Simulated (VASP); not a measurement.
# AcC (F-43m) in VASP: notebook

AcC is run at these levels: PBE, PBE+U; tasks: single point.

Everything below comes from runs of VASP 6.6.1. Logs are shortened: lines on timing, memory, paths and dates and some standing lists are left out, and cuts for length are marked.

## (1) The cell of the first run

It takes space group F-43m (No. 216, cubic). The conventional cell has a = 6.018 Å, b = 6.018 Å, c = 6.018 Å, α = 90.00°, β = 90.00°, γ = 90.00°. Within 3.4 Å of Ac (site symmetry -43m) lie 4 C at 2.61 Å. Within 3.4 Å of C (site symmetry -43m) lie 4 Ac at 2.61 Å.

## (2) Single point, PBE

Input file INCAR:

```
PREC = Accurate
ENCUT = 600
EDIFF = 1E-6
ISMEAR = 0
SIGMA = 0.1
LREAL = F
LASPH = T
NELM = 200
ALGO = Normal
ISIF = 2
LWAVE = F
LCHARG = F
GGA = PE
NBANDS = 14
GGA_COMPAT = F
LMAXMIX = 6
```

Input file KPOINTS:

```
regular mesh
0
Gamma
  12 12 12
```

Input file POSCAR:

```
AcC
1.0
    0.0000000000      3.0089330381      3.0089330381
    3.0089330381      0.0000000000      3.0089330381
    3.0089330381      3.0089330381      0.0000000000
Ac C
1 1
Direct
    0.0000000000      0.0000000000      0.0000000000
    0.2500000000      0.2500000000      0.2500000000
```

Potentials or basis: VASP PAW PBE potentials, release 64 (Ac, C).

On the command line:

```bash
$ cat potpaw_PBE.64/Ac/POTCAR potpaw_PBE.64/C/POTCAR > POTCAR
$ mpirun -np 1 vasp_std > vasp.out
```

OUTCAR:

```text
PREC = Accurate
   ENCUT = 600
   EDIFF = 1E-6
   ISMEAR = 0
   LREAL = F
   LASPH = T
   NELM = 200
   ISIF = 2
   GGA = PE

 ion  position               nearest neighbor table
   1  0.000  0.000  0.000-   2 2.61   2 2.61   2 2.61   2 2.61
   2  0.250  0.250  0.250-   1 2.61   1 2.61   1 2.61   1 2.61

  LATTYP: Found a face centered cubic cell.
 ALAT       =     6.0178660762

  Lattice vectors:

 A1 = (   0.0000000000,   3.0089330381,   3.0089330381)
 A2 = (   3.0089330381,   0.0000000000,   3.0089330381)
 A3 = (   3.0089330381,   3.0089330381,   0.0000000000)

Analysis of symmetry for initial positions (statically):
=====================================================================
 Subroutine PRICEL returns:
 Original cell was already a primitive cell.

 Routine SETGRP: Setting up the symmetry group for a
 face centered cubic supercell.

 Subroutine GETGRP returns: Found 24 space group operations
 (whereof 24 operations were pure point group operations)
 out of a pool of 48 trial point group operations.

The static configuration has the point symmetry T_d .

Analysis of symmetry for dynamics (positions and initial velocities):
=====================================================================
 Subroutine PRICEL returns:
 Original cell was already a primitive cell.

 Routine SETGRP: Setting up the symmetry group for a
 face centered cubic supercell.

 Subroutine GETGRP returns: Found 24 space group operations
 (whereof 24 operations were pure point group operations)
 out of a pool of 48 trial point group operations.

The dynamic configuration has the point symmetry T_d .

 Subroutine INISYM returns: Found 24 space group operations
 (whereof 24 operations are pure point group operations),
 and found     1 'primitive' translations

----------------------------------------------------------------------------------------

                                     Primitive cell

  volume of cell :      54.4838

  direct lattice vectors                    reciprocal lattice vectors
     0.000000000  3.008933038  3.008933038    -0.166171860  0.166171860  0.166171860
     3.008933038  0.000000000  3.008933038     0.166171860 -0.166171860  0.166171860
     3.008933038  3.008933038  0.000000000     0.166171860  0.166171860 -0.166171860

  length of vectors
     4.255273911  4.255273911  4.255273911     0.287818105  0.287818105  0.287818105

  position of ions in fractional coordinates (direct lattice)
     0.000000000  0.000000000  0.000000000
     0.250000000  0.250000000  0.250000000

  ion indices of the primitive-cell ions
   primitive index   ion index
                 1           1
                 2           2

----------------------------------------------------------------------------------------

 KPOINTS: regular mesh

Automatic generation of k-mesh.
 Grid dimensions read from file:
 generate k-points for:   12   12   12

 Generating k-lattice:

  Cartesian coordinates                     Fractional coordinates (reciprocal lattice)
    -0.013847655  0.013847655  0.013847655     0.083333333  0.000000000  0.000000000
     0.013847655 -0.013847655  0.013847655     0.000000000  0.083333333  0.000000000
     0.013847655  0.013847655 -0.013847655     0.000000000  0.000000000  0.083333333

  Length of vectors
     0.023984842  0.023984842  0.023984842

  Shift w.r.t. Gamma in fractional coordinates (k-lattice)
     0.000000000  0.000000000  0.000000000

 Subroutine IBZKPT returns following result:
 ===========================================

 Found     72 irreducible k-points:

 Following reciprocal coordinates:
            Coordinates               Weight
  0.000000  0.000000  0.000000      1.000000
  0.083333  0.000000  0.000000      8.000000
  0.166667  0.000000  0.000000      8.000000
  0.250000  0.000000  0.000000      8.000000
  0.333333  0.000000  0.000000      8.000000
  0.416667  0.000000  0.000000      8.000000
[... 16 lines left out ...]
  0.500000  0.166667  0.000000     24.000000
 -0.416667  0.166667  0.000000     24.000000
 [... further k-points ...]
   k-points           NKPTS =     72   k-points in BZ     NKDIM =     72   number of bands    NBANDS=     14
   number of dos      NEDOS =    301   number of ions     NIONS =      2
   total plane-waves  NPLWV =  46656
   dimension x,y,z NGX =    36 NGY =   36 NGZ =   36
   dimension x,y,z NGXF=    72 NGYF=   72 NGZF=   72
   ions per type =               1   1
   NGX,Y,Z   is equivalent  to a cutoff of  14.06, 14.06, 14.06 a.u.
   NGXF,Y,Z  is equivalent  to a cutoff of  28.13, 28.13, 28.13 a.u.
 SYSTEM =  unknown system
   PREC   = accura    normal or accurate (medium, high low for compatibility)
   ISTART =      0    job   : 0-new  1-cont  2-samecut
   ICHARG =      2    charge: 1-file 2-atom 10-const
   ISPIN  =      1    spin polarized calculation?
   LNONCOLLINEAR =      F non collinear calculations
   LSORBIT =      F    spin-orbit coupling
   LASPH  =      T    aspherical Exc in radial PAW
   ENCUT  =  600.0 eV  44.10 Ry    6.64 a.u.   8.50  8.50  8.50*2*pi/ulx,y,z
   NELM   =    200;   NELMIN=  2; NELMDL= -5     # of ELM steps
   EDIFF  = 0.1E-05   stopping-criterion for ELM
   LREAL  =      F    real-space projection
   EDIFFG = 0.1E-04   stopping-criterion for IOM
   NSW    =      0    number of steps for IOM
   IBRION =     -1    ionic relax: 0-MD 1-quasi-New 2-CG
   NFREE  =      0    steps in history (QN), initial steepest desc. (CG)
   ISIF   =      2    stress and relaxation
   ISYM   =      2    0-nonsym 1-usesym 2-fastsym
   POTIM  = 0.5000    time-step for ionic-motion
   TEBEG  =    0.0;   TEEND  =   0.0 temperature during run
   PSTRESS=    0.0 pullay stress
   NELECT =      15.0000    total number of electrons
   NUPDOWN=      -1.0000    fix difference up-down
   EMIN   =  10.00;   EMAX   =-10.00  energy-range for DOS
   EFERMI =   0.00;   METHOD = LEGACY
   ISMEAR =     0;   SIGMA  =   0.10  broadening in eV -4-tet -1-fermi 0-gaus
   EFERMI_NEDOS =   21; number of points for ismear=-14 and -15
   IALGO  =     38    algorithm
   IMIX   =      4    mixing-type and parameters
     AMIX     =   0.40;   BMIX     =  1.00
     AMIX_MAG =   1.60;   BMIX_MAG =  1.00
  volume/ion in A,a.u.               =      27.24       183.84
  Fermi-wavevector in a.u.,A,eV,Ry     =   1.064999  2.012557 15.432053  1.134224
  Thomas-Fermi vector in A             =   2.200537
   LORBIT       =      0    0 simple, 1 ext, 2 COOP (PROOUT), +10 PAW based schemes
   GGA     = PE    functional components
   LHFCALC =     F    Hartree Fock is set to
   AEXX    =    0.0000 exact exchange contribution
   IVDW    =     0    specifies the selected vdW correction
   LEPSILON=     F    determine dielectric tensor
   LRPA    =     F    only Hartree local field effects (RPA)
 non-spin polarized calculation
 Gauss-broadening in eV      SIGMA  =   0.10
  energy-cutoff  :      600.00
  volume of cell :       54.48
 maximum number of plane-waves:      1853
 NGX is ok and might be reduce to    36
   NGX = 17   NGY = 17   NGZ = 17

 number of electron      15.0000000 magnetization

 Free energy of the ion-electron system (eV)
  ---------------------------------------------------
  ext. energy  EPLUGINS =         0.00000000
  ---------------------------------------------------
  free energy    TOTEN  =       -11.90804646 eV

  energy without entropy =      -11.89930785  energy(sigma->0) =      -11.90367716

 E-fermi :   4.3855     XC(G=0):  -9.3170

 val. band max:        4.3776077450   @ k =  -0.4167   0.2500   0.0833
 cond. band min:       4.4123418966   @ k =   0.5000   0.3333   0.1667
 fundamental gap:      0.0347341516
 Fermi energy:         4.3855417343

 k-point     1 :       0.0000    0.0000    0.0000
  band No.  band energies     occupation
      1     -29.3146      2.00000
      2      -8.8666      2.00000
      3      -8.8666      2.00000
      4      -8.8666      2.00000
      5      -4.2447      2.00000
      6       3.1223      2.00000
      7       3.1223      2.00000
      8       3.1223      2.00000
      9       5.3064      0.00000
     10       9.2276      0.00000
     11       9.2276      0.00000
     12       9.6420      0.00000
     13       9.6420      0.00000
     14       9.6420      0.00000

 k-point     2 :       0.0833    0.0000    0.0000
  band No.  band energies     occupation
      1     -29.3112      2.00000
      2      -8.9736      2.00000
      3      -8.8768      2.00000
      4      -8.8768      2.00000
      5      -4.1266      2.00000
      6       3.0191      2.00000
      7       3.1680      2.00000
      8       3.1680      2.00000
      9       5.6028      0.00000
     10       8.8864      0.00000
     11       8.8864      0.00000
     12       9.5561      0.00000
     13      10.0517      0.00000
     14      10.0517      0.00000

 k-point     3 :       0.1667    0.0000    0.0000
  band No.  band energies     occupation
      1     -29.3021      2.00000
      2      -9.2398      2.00000
      3      -8.9045      2.00000
      4      -8.9045      2.00000
      5      -3.8425      2.00000
      6       2.9056      2.00000
      7       3.2880      2.00000
      8       3.2880      2.00000
      9       6.2528      0.00000
     10       8.5456      0.00000
     11       8.5456      0.00000
     12       9.3902      0.00000
     13      10.5898      0.00000
     14      10.5898      0.00000

 k-point     4 :       0.2500    0.0000    0.0000
  band No.  band energies     occupation
      1     -29.2897      2.00000
      2      -9.5581      2.00000
      3      -8.9418      2.00000
      4      -8.9418      2.00000
      5      -3.5329      2.00000
      6       3.0056      2.00000
      7       3.4373      2.00000
      8       3.4373      2.00000
      9       6.8698      0.00000
     10       8.4118      0.00000
     11       8.4118      0.00000
     12       9.3230      0.00000
     13      11.0302      0.00000
     14      11.0302      0.00000

 k-point     5 :       0.3333    0.0000    0.0000
  band No.  band energies     occupation
      1     -29.2771      2.00000
      2      -9.8391      2.00000
      3      -8.9785      2.00000
      4      -8.9785      2.00000
      5      -3.3011      2.00000
      6       3.3606      2.00000
      7       3.5649      2.00000
      8       3.5649      2.00000
      9       7.1782      0.00000
     10       8.5189      0.00000
     11       8.5189      0.00000
[... 276 lines left out ...]
 k-point    22 :       0.4167    0.1667    0.0000
  band No.  band energies     occupation
      1     -29.2669      2.00000
      2      -9.9018      2.00000
      3      -9.1404      2.00000
      4      -9.0735      2.00000
      5      -3.0153      2.00000
      6       2.9221      2.00000
      7       3.9816      2.00000
      8       4.0028      2.00000
      9       7.0634      0.00000
     10       8.0942      0.00000
     11       9.3530      0.00000
     12       9.7753      0.00000
     13      10.8778      0.00000
     14      11.2120      0.00000

 k-point    23 :       0.5000    0.1667    0.0000
  band No.  band energies     occupation
      1     -29.2604      2.00000
      2     -10.0106      2.00000
      3      -9.2027      2.00000
      4      -9.0746      2.00000
      5      -2.9160      2.00000
      6       3.2368      2.00000
      7       3.9892      2.00000
      8       4.1226      1.99980
      9       7.0423      0.00000
     10       8.3128      0.00000
     11       9.1781      0.00000
     12       9.5158      0.00000
     13      10.7295      0.00000
     14      11.1973      0.00000

 k-point    24 :      -0.4167    0.1667    0.0000
  band No.  band energies     occupation
      1     -29.2596      2.00000
      2     -10.0193      2.00000
      3      -9.2384      2.00000
      4      -9.0536      2.00000
      5      -2.9020      2.00000
      6       3.4179      2.00000
      7       3.9203      2.00000
      8       4.0844      1.99998
      9       7.0160      0.00000
     10       8.5758      0.00000
     11       8.6875      0.00000
     12       9.5367      0.00000
     13      10.9911      0.00000
     14      11.1000      0.00000

 [... further k-points ...]

------------------------ aborting loop because EDIFF is reached ----------------------------------------

  FORCE on cell =-STRESS in cart. coord.  units (eV):
  Direction    XX          YY          ZZ          XY          YZ          ZX
  --------------------------------------------------------------------------------------
  -------------------------------------------------------------------------------------
  Total        0.0090874      0.0090874      0.0090874      0.0000000      0.0000000      0.0000000
  in kB        0.2672284      0.2672284      0.2672284      0.0000000      0.0000000      0.0000000
  external PRESSURE =       0.2672284 kB  Pullay stress =       0.0000000 kB

 VOLUME and BASIS-vectors are now :
 -----------------------------------------------------------------------------
  energy-cutoff  :      600.00
  volume of cell :       54.48
      direct lattice vectors                 reciprocal lattice vectors
     0.000000000  3.008933038  3.008933038    -0.166171860  0.166171860  0.166171860
     3.008933038  0.000000000  3.008933038     0.166171860 -0.166171860  0.166171860
     3.008933038  3.008933038  0.000000000     0.166171860  0.166171860 -0.166171860

 POSITION                                       TOTAL-FORCE (eV/Angst)
 -----------------------------------------------------------------------------------
      0.00000      0.00000      0.00000        -0.000000      0.000000      0.000000
      1.50447      1.50447      1.50447         0.000000     -0.000000     -0.000000
 -----------------------------------------------------------------------------------
    total drift:                                0.000000      0.000000      0.000000

  FREE ENERGIE OF THE ION-ELECTRON SYSTEM (eV)
  ---------------------------------------------------
  free  energy   TOTEN  =       -11.9080464635 eV

  energy  without entropy=      -11.8993078529  energy(sigma->0) =      -11.90367716
```

It took 34 s on 1 thread of Intel Xeon 6975P-C (Granite Rapids), shared host; peak memory 0.27 GiB.

Results:

| Quantity | Value |
| --- | --- |
| Free energy | -11.9080 eV |
| Pressure | 0.0 GPa |
| Band gap on the k mesh | zero (an odd number of electrons rules out a gap without spin polarisation) |

Caveat: spin-orbit coupling is left out, which moves the levels of the heavy elements; an odd number of electrons without spin polarisation forces a metal; a magnetic or distorted state may lie lower.

## (3) Single point, PBE

This run uses another cell than the first one, of 27.35 Å³/atom.

Input file INCAR:

```
SYSTEM = AcC
ALGO = Normal
EDIFF = 1E-6
ENCUT = 600
GGA = PE
GGA_COMPAT = .FALSE.
ISIF = 2
ISMEAR = 0
LASPH = .TRUE.
LCHARG = .TRUE.
LELF = .TRUE.
LMAXMIX = 6
LREAL = .FALSE.
LVHAR = .TRUE.
LWAVE = .FALSE.
NBANDS = 14
NELM = 200
PREC = Accurate
SIGMA = 0.1
```

Input file KPOINTS:

```
k-points
0
G
  12 12 12
  0 0 0
```

Input file POSCAR:

```
AcC
1.0
    0.0000000000      3.0129556806      3.0129556806
    3.0129556806      0.0000000000      3.0129556806
    3.0129556806      3.0129556806      0.0000000000
Ac C
1 1
Direct
    0.0000000000      0.0000000000      0.0000000000
    0.2500000000      0.2500000000      0.2500000000
```

Potentials or basis: VASP PAW PBE potentials, release 64 (Ac, C).

On the command line:

```bash
$ cat potpaw_PBE.64/Ac/POTCAR potpaw_PBE.64/C/POTCAR > POTCAR
$ mpirun -np 1 vasp_std > vasp.out
```

It took 32 s on 1 thread of Intel Xeon 6975P-C (Granite Rapids), shared host; peak memory 0.27 GiB.

Results (log left out):

| Property | Result |
| --- | --- |
| Free energy | -11.9080 eV |
| Pressure | -0.2 GPa |
| Band gap on the k mesh | zero (an odd number of electrons rules out a gap without spin polarisation) |

Levels at points of the mesh, in eV from the Fermi level:
```csv
k point,band 6,band 7,band 8,band 9,band 10,band 11
"(0.00, 0.00, 0.00)",-1.25,-1.25,-1.25,0.92,4.83,4.83
"(0.50, 0.00, 0.00)",-0.71,-0.71,-0.34,2.83,4.35,4.59
"(0.50, 0.50, 0.00)",-2.22,0.69,0.69,2.14,3.90,6.10
```

Caveat: spin-orbit coupling is left out, which moves the levels of the heavy elements; an odd number of electrons without spin polarisation forces a metal; a magnetic or distorted state may lie lower.

(Part 1 of 2 ends here.)

The gap in the log of VASP goes by the Fermi energy; the results here count the filled bands.